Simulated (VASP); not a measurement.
# CdH2 (P4/mmm) in VASP: notebook

The runs below take CdH2 through single point, relaxation of cell and atoms, with PBE.

Everything below comes from runs of VASP 6.6.1. Logs are shortened: lines on timing, memory, paths and dates and some standing lists are left out, and cuts for length are marked.

**1. The cell of the first run**

The structure is tetragonal, space group P4/mmm (No. 123). Conventional cell: a = 3.153 Å, b = 3.153 Å, c = 3.713 Å, α = 90.00°, β = 90.00°, γ = 90.00°. Within 2.5 Å of Cd (site symmetry 4/mmm) lie 6 H at 1.86 to 2.23 Å. Within 3.0 Å of H (site symmetry 4/mmm) lie 4 Cd at 2.23 Å and 8 H at 2.90 Å. H (site symmetry 4/mmm) has 2 Cd at 1.86 Å within 2.5 Å.

**2. Single point, PBE**

The input, INCAR:

```
PREC = Accurate
ENCUT = 500
EDIFF = 1E-6
ISMEAR = 0
SIGMA = 0.1
LREAL = False
LASPH = True
NELM = 120
ALGO = Normal
ISIF = 2
LWAVE = False
LCHARG = True
GGA = PE
LELF = True
LVHAR = True
NBANDS = 14
GGA_COMPAT = False
```

The input, KPOINTS:

```
regular mesh
0
Gamma
  6 6 6
```

The input, POSCAR:

```
CdH2
1.0
    3.1528599014      0.0000000000      0.0000000000
    0.0000000000      3.1528599014      0.0000000000
    0.0000000000      0.0000000000      3.7129209798
Cd H
1 2
Direct
    0.5000000000      0.5000000000      0.0000000000
    0.0000000000      0.0000000000      0.0000000000
    0.5000000000      0.5000000000      0.5000000000
```

Potentials or basis: VASP PAW PBE potentials, release 64 (Cd, H).

The run is started by

```sh
> cat potpaw_PBE.64/Cd/POTCAR potpaw_PBE.64/H/POTCAR > POTCAR
> mpirun -np 1 vasp_std > vasp.out
```

OUTCAR:

```text
PREC = Accurate
   ENCUT = 500
   EDIFF = 1E-6
   ISMEAR = 0
   LREAL = False
   LASPH = True
   NELM = 120
   ISIF = 2
   GGA = PE

 ion  position               nearest neighbor table
   1  0.500  0.500  0.000-   3 1.86   3 1.86   2 2.23   2 2.23   2 2.23   2 2.23
   2  0.000  0.000  0.000-   1 2.23   1 2.23   1 2.23   1 2.23
   3  0.500  0.500  0.500-   1 1.86   1 1.86

  LATTYP: Found a simple tetragonal cell.
 ALAT       =     3.1528599014
 C/A-ratio  =     1.1776358912

  Lattice vectors:

 A1 = (   3.1528599014,   0.0000000000,   0.0000000000)
 A2 = (   0.0000000000,   3.1528599014,   0.0000000000)
 A3 = (   0.0000000000,   0.0000000000,   3.7129209798)

Analysis of symmetry for initial positions (statically):
=====================================================================
 Subroutine PRICEL returns:
 Original cell was already a primitive cell.

 Routine SETGRP: Setting up the symmetry group for a
 simple tetragonal supercell.

 Subroutine GETGRP returns: Found 16 space group operations
 (whereof 16 operations were pure point group operations)
 out of a pool of 16 trial point group operations.

The static configuration has the point symmetry D_4h.

Analysis of symmetry for dynamics (positions and initial velocities):
=====================================================================
 Subroutine PRICEL returns:
 Original cell was already a primitive cell.

 Routine SETGRP: Setting up the symmetry group for a
 simple tetragonal supercell.

 Subroutine GETGRP returns: Found 16 space group operations
 (whereof 16 operations were pure point group operations)
 out of a pool of 16 trial point group operations.

The dynamic configuration has the point symmetry D_4h.

 Subroutine INISYM returns: Found 16 space group operations
 (whereof 16 operations are pure point group operations),
 and found     1 'primitive' translations

----------------------------------------------------------------------------------------

                                     Primitive cell

  volume of cell :      36.9084

  direct lattice vectors                    reciprocal lattice vectors
     3.152859901  0.000000000  0.000000000     0.317172355  0.000000000  0.000000000
     0.000000000  3.152859901  0.000000000     0.000000000  0.317172355  0.000000000
     0.000000000  0.000000000  3.712920980     0.000000000  0.000000000  0.269329729

  length of vectors
     3.152859901  3.152859901  3.712920980     0.317172355  0.317172355  0.269329729

  position of ions in fractional coordinates (direct lattice)
     0.500000000  0.500000000  0.000000000
     0.000000000  0.000000000  0.000000000
     0.500000000  0.500000000  0.500000000

  ion indices of the primitive-cell ions
   primitive index   ion index
                 1           1
                 2           2
                 3           3

----------------------------------------------------------------------------------------

 KPOINTS: regular mesh

Automatic generation of k-mesh.
 Grid dimensions read from file:
 generate k-points for:    6    6    6

 Generating k-lattice:

  Cartesian coordinates                     Fractional coordinates (reciprocal lattice)
     0.052862059  0.000000000  0.000000000     0.166666667  0.000000000  0.000000000
     0.000000000  0.052862059  0.000000000     0.000000000  0.166666667  0.000000000
     0.000000000  0.000000000  0.044888288     0.000000000  0.000000000  0.166666667

  Length of vectors
     0.052862059  0.052862059  0.044888288

  Shift w.r.t. Gamma in fractional coordinates (k-lattice)
     0.000000000  0.000000000  0.000000000

 Subroutine IBZKPT returns following result:
 ===========================================

 Found     40 irreducible k-points:

 Following reciprocal coordinates:
            Coordinates               Weight
  0.000000  0.000000  0.000000      1.000000
  0.166667  0.000000  0.000000      4.000000
  0.333333  0.000000  0.000000      4.000000
  0.500000  0.000000  0.000000      2.000000
  0.166667  0.166667  0.000000      4.000000
  0.333333  0.166667  0.000000      8.000000
[... 16 lines left out ...]
  0.333333  0.000000  0.333333      8.000000
  0.500000  0.000000  0.333333      4.000000
 [... further k-points ...]
   k-points           NKPTS =     40   k-points in BZ     NKDIM =     40   number of bands    NBANDS=     14
   number of dos      NEDOS =    301   number of ions     NIONS =      3
   total plane-waves  NPLWV =  16128
   dimension x,y,z NGX =    24 NGY =   24 NGZ =   28
   dimension x,y,z NGXF=    48 NGYF=   48 NGZF=   56
   ions per type =               1   2
   NGX,Y,Z   is equivalent  to a cutoff of  12.65, 12.65, 12.54 a.u.
   NGXF,Y,Z  is equivalent  to a cutoff of  25.31, 25.31, 25.07 a.u.
 SYSTEM =  unknown system
   PREC   = accura    normal or accurate (medium, high low for compatibility)
   ISTART =      0    job   : 0-new  1-cont  2-samecut
   ICHARG =      2    charge: 1-file 2-atom 10-const
   ISPIN  =      1    spin polarized calculation?
   LNONCOLLINEAR =      F non collinear calculations
   LSORBIT =      F    spin-orbit coupling
   LASPH  =      T    aspherical Exc in radial PAW
   ENCUT  =  500.0 eV  36.75 Ry    6.06 a.u.   5.75  5.75  6.77*2*pi/ulx,y,z
   NELM   =    120;   NELMIN=  2; NELMDL= -5     # of ELM steps
   EDIFF  = 0.1E-05   stopping-criterion for ELM
   LREAL  =      F    real-space projection
   EDIFFG = 0.1E-04   stopping-criterion for IOM
   NSW    =      0    number of steps for IOM
   IBRION =     -1    ionic relax: 0-MD 1-quasi-New 2-CG
   NFREE  =      0    steps in history (QN), initial steepest desc. (CG)
   ISIF   =      2    stress and relaxation
   ISYM   =      2    0-nonsym 1-usesym 2-fastsym
   POTIM  = 0.5000    time-step for ionic-motion
   TEBEG  =    0.0;   TEEND  =   0.0 temperature during run
   PSTRESS=    0.0 pullay stress
   NELECT =      14.0000    total number of electrons
   NUPDOWN=      -1.0000    fix difference up-down
   EMIN   =  10.00;   EMAX   =-10.00  energy-range for DOS
   EFERMI =   0.00;   METHOD = LEGACY
   ISMEAR =     0;   SIGMA  =   0.10  broadening in eV -4-tet -1-fermi 0-gaus
   EFERMI_NEDOS =   21; number of points for ismear=-14 and -15
   IALGO  =     38    algorithm
   IMIX   =      4    mixing-type and parameters
     AMIX     =   0.40;   BMIX     =  1.00
     AMIX_MAG =   1.60;   BMIX_MAG =  1.00
  volume/ion in A,a.u.               =      12.30        83.02
  Fermi-wavevector in a.u.,A,eV,Ry     =   1.185066  2.239450 19.107765  1.404381
  Thomas-Fermi vector in A             =   2.321267
   LORBIT       =      0    0 simple, 1 ext, 2 COOP (PROOUT), +10 PAW based schemes
   GGA     = PE    functional components
   LHFCALC =     F    Hartree Fock is set to
   AEXX    =    0.0000 exact exchange contribution
   IVDW    =     0    specifies the selected vdW correction
   LEPSILON=     F    determine dielectric tensor
   LRPA    =     F    only Hartree local field effects (RPA)
 non-spin polarized calculation
 Gauss-broadening in eV      SIGMA  =   0.10
  energy-cutoff  :      500.00
  volume of cell :       36.91
 maximum number of plane-waves:       952
 NGX is ok and might be reduce to    24

 number of electron      14.0000010 magnetization

 Free energy of the ion-electron system (eV)
  ---------------------------------------------------
  ext. energy  EPLUGINS =         0.00000000
  ---------------------------------------------------
  free energy    TOTEN  =        -6.42904951 eV

  energy without entropy =       -6.42819986  energy(sigma->0) =       -6.42862469

 E-fermi :   0.7042     XC(G=0):  -9.2616

 val. band max:        0.6568588369   @ k =   0.1667   0.1667   0.0000
 cond. band min:       0.9139964266   @ k =   0.1667   0.0000   0.0000
 fundamental gap:      0.2571375898
 Fermi energy:         0.7041815768

 k-point     1 :       0.0000    0.0000    0.0000
  band No.  band energies     occupation
      1      -9.1878      2.00000
      2      -8.6129      2.00000
      3      -8.1292      2.00000
      4      -7.7526      2.00000
      5      -7.7526      2.00000
      6      -7.6976      2.00000
      7       1.6015      0.00000
      8       4.9479      0.00000
      9       8.8255      0.00000
     10       8.8255      0.00000
     11       9.8649      0.00000
     12      12.2772      0.00000
     13      12.7741      0.00000
     14      19.2256      0.00000

 k-point     2 :       0.1667    0.0000    0.0000
  band No.  band energies     occupation
      1      -9.1316      2.00000
      2      -8.5104      2.00000
      3      -7.8390      2.00000
      4      -7.7776      2.00000
      5      -7.7451      2.00000
      6      -7.6714      2.00000
      7       0.9140      0.00300
      8       5.4570      0.00000
      9       6.5796      0.00000
     10       9.3855      0.00000
     11      10.1961      0.00000
     12      11.8360      0.00000
     13      15.7215      0.00000
     14      16.8000      0.00000

 k-point     3 :       0.3333    0.0000    0.0000
  band No.  band energies     occupation
      1      -9.0353      2.00000
      2      -8.3310      2.00000
      3      -8.0049      2.00000
      4      -7.9327      2.00000
      5      -7.7301      2.00000
      6      -6.2621      2.00000
      7      -1.3262      2.00000
      8       5.8740      0.00000
      9       6.7995      0.00000
     10       8.4588      0.00000
     11      10.8868      0.00000
     12      12.0607      0.00000
     13      13.4524      0.00000
     14      16.8474      0.00000
[... 324 lines left out ...]
 k-point    23 :       0.3333    0.0000    0.3333
  band No.  band energies     occupation
      1      -8.5510      2.00000
      2      -8.1427      2.00000
      3      -8.0958      2.00000
      4      -7.9266      2.00000
      5      -7.7858      2.00000
      6      -5.4460      2.00000
      7      -2.3319      2.00000
      8       1.8237      0.00000
      9       6.3737      0.00000
     10       9.9249      0.00000
     11      12.1231      0.00000
     12      12.5142      0.00000
     13      16.9564      0.00000
     14      17.2957      0.00000

 k-point    24 :       0.5000    0.0000    0.3333
  band No.  band energies     occupation
      1      -8.4909      2.00000
      2      -8.2232      2.00000
      3      -8.0009      2.00000
      4      -7.9507      2.00000
      5      -7.7769      2.00000
      6      -3.7702      2.00000
      7      -3.4886      2.00000
      8       0.9578      0.00033
      9       5.4253      0.00000
     10      10.1855      0.00000
     11      12.1056      0.00000
     12      13.7230      0.00000
     13      16.2019      0.00000
     14      18.3027      0.00000

 [... further k-points ...]

------------------------ aborting loop because EDIFF is reached ----------------------------------------

  FORCE on cell =-STRESS in cart. coord.  units (eV):
  Direction    XX          YY          ZZ          XY          YZ          ZX
  --------------------------------------------------------------------------------------
  -------------------------------------------------------------------------------------
  Total        0.0923045      0.0923045      0.1569209      0.0000000      0.0000000     -0.0000000
  in kB        4.0069005      4.0069005      6.8118716      0.0000000      0.0000000     -0.0000000
  external PRESSURE =       4.9418908 kB  Pullay stress =       0.0000000 kB

 VOLUME and BASIS-vectors are now :
 -----------------------------------------------------------------------------
  energy-cutoff  :      500.00
  volume of cell :       36.91
      direct lattice vectors                 reciprocal lattice vectors
     3.152859901  0.000000000  0.000000000     0.317172355  0.000000000  0.000000000
     0.000000000  3.152859901  0.000000000     0.000000000  0.317172355  0.000000000
     0.000000000  0.000000000  3.712920980     0.000000000  0.000000000  0.269329729

 POSITION                                       TOTAL-FORCE (eV/Angst)
 -----------------------------------------------------------------------------------
      1.57643      1.57643      0.00000         0.000000      0.000000      0.000000
      0.00000      0.00000      0.00000         0.000000      0.000000      0.000000
      1.57643      1.57643      1.85646         0.000000      0.000000      0.000000
 -----------------------------------------------------------------------------------
    total drift:                                0.000000     -0.000000     -0.000000

  FREE ENERGIE OF THE ION-ELECTRON SYSTEM (eV)
  ---------------------------------------------------
  free  energy   TOTEN  =        -6.4290495095 eV

  energy  without entropy=       -6.4281998641  energy(sigma->0) =       -6.42862469
```

Run time: 10 s. Hardware: 1 thread of Intel Xeon 8481C, shared host; peak memory 0.15 GiB.

Results:

| Item | Value |
| --- | --- |
| Free energy | -6.4290 eV |
| Pressure | 0.5 GPa |
| Band gap on the k mesh | zero (bands 7 and 8 overlap by 1.93 eV) |

Levels at points of the mesh, in eV from the Fermi level:
```tsv
k point	band 3	band 4	band 5	band 6	band 7	band 8	band 9	band 10	band 11	band 12
(0.00, 0.00, 0.00)	-8.83	-8.46	-8.46	-8.40	0.90	4.24	8.12	8.12	9.16	11.57
(0.50, 0.00, 0.00)	-8.79	-8.71	-8.43	-4.91	-4.55	5.86	6.26	7.22	10.95	11.54
(0.50, 0.50, 0.00)	-8.73	-8.73	-8.13	-2.35	-0.78	1.00	1.00	9.86	9.98	12.17
(0.00, 0.00, 0.50)	-8.54	-8.54	-8.40	-6.32	-5.21	6.17	7.38	9.73	9.73	13.81
(0.50, 0.00, 0.50)	-8.70	-8.50	-8.41	-4.32	-3.89	-1.03	4.24	9.54	11.69	13.97
(0.50, 0.50, 0.50)	-8.87	-8.48	-8.13	-2.88	-0.45	2.41	2.41	3.16	7.43	7.49
```

**3. Relaxation of cell and atoms, PBE**

The input, INCAR:

```
PREC     = Accurate       # precision mode
ENCUT    = 500            # plane-wave cutoff, eV
EDIFF    = 1E-7           # SCF threshold, eV
ISMEAR   = 0              # smearing method
SIGMA    = 0.1            # smearing width, eV
LREAL    = F              # projectors in reciprocal space
LASPH    = T              # aspherical terms in the spheres
NELM     = 120            # most SCF steps
ALGO     = Normal         # electronic algorithm
ISIF     = 3              # what is computed and relaxed
LWAVE    = F              # write WAVECAR
LCHARG   = F              # write CHGCAR
GGA      = PE             # functional
IBRION   = 2              # ionic algorithm
NSW      = 90             # ionic steps
EDIFFG   = -0.04          # ionic threshold
GGA_COMPAT= F            
NELMIN   = 4
```

The input, KPOINTS:

```
Automatic mesh
0
Gamma
  6 6 6
```

POSCAR is that of step 2.

Potentials or basis: VASP PAW PBE potentials, release 64 (Cd, H).

The run is started by

```sh
> cat potpaw_PBE.64/Cd/POTCAR potpaw_PBE.64/H/POTCAR > POTCAR
> mpirun -np 1 vasp_std > vasp.out
```

Run time: 11 s. Hardware: 1 thread of Intel Xeon 8481C, shared host; peak memory 0.15 GiB.

Results (log left out):

```
Free energy                           : -6.4295 eV
Relaxed volume                        : 12.37 Å³/atom
Relaxed cell                          : a = 3.158 Å, b = 3.158 Å, c = 3.722 Å, α = 90.00°, β = 90.00°, γ = 90.00°
Space group after relaxing (to 0.1 Å) : P4/mmm (No. 123)
Energy gained by relaxing             : 0.1 meV/atom
Ionic steps                           : 2
Pressure after relaxing               : 0.2 GPa
Band gap on the k mesh                : zero (bands 7 and 8 overlap by 1.92 eV)
```

Step by step:
```csv
step,energy change (eV),largest force (eV/Å),pressure (GPa),volume (Å³)
1,0.0000,0.0000,0.50,36.91
2,-0.0004,0.0000,0.17,37.11
```

Final structure:
```
CELL_PARAMETERS angstrom
3.15755 0.00000 0.00000
0.00000 3.15755 0.00000
0.00000 0.00000 3.72230
ATOMIC_POSITIONS crystal
Cd 0.50000 0.50000 0.00000
H 0.00000 0.00000 0.00000
H 0.50000 0.50000 0.50000
```

Levels at points of the mesh, in eV from the Fermi level:
```tsv
k point	band 4	band 5	band 6	band 7	band 8	band 9	band 10	band 11
(0.00, 0.00, 0.00)	-8.44	-8.44	-8.39	0.89	4.24	8.12	8.12	9.12
(0.50, 0.00, 0.00)	-8.69	-8.41	-4.88	-4.53	5.82	6.26	7.20	10.92
(0.50, 0.50, 0.00)	-8.71	-8.12	-2.34	-0.77	1.02	1.02	9.79	9.94
(0.00, 0.00, 0.50)	-8.52	-8.38	-6.29	-5.17	6.14	7.38	9.72	9.72
(0.50, 0.00, 0.50)	-8.48	-8.39	-4.29	-3.86	-1.03	4.26	9.52	11.68
(0.50, 0.50, 0.50)	-8.46	-8.12	-2.85	-0.45	2.42	2.42	3.13	7.45
```

The gap in the log of VASP goes by the Fermi energy; the results here count the filled bands.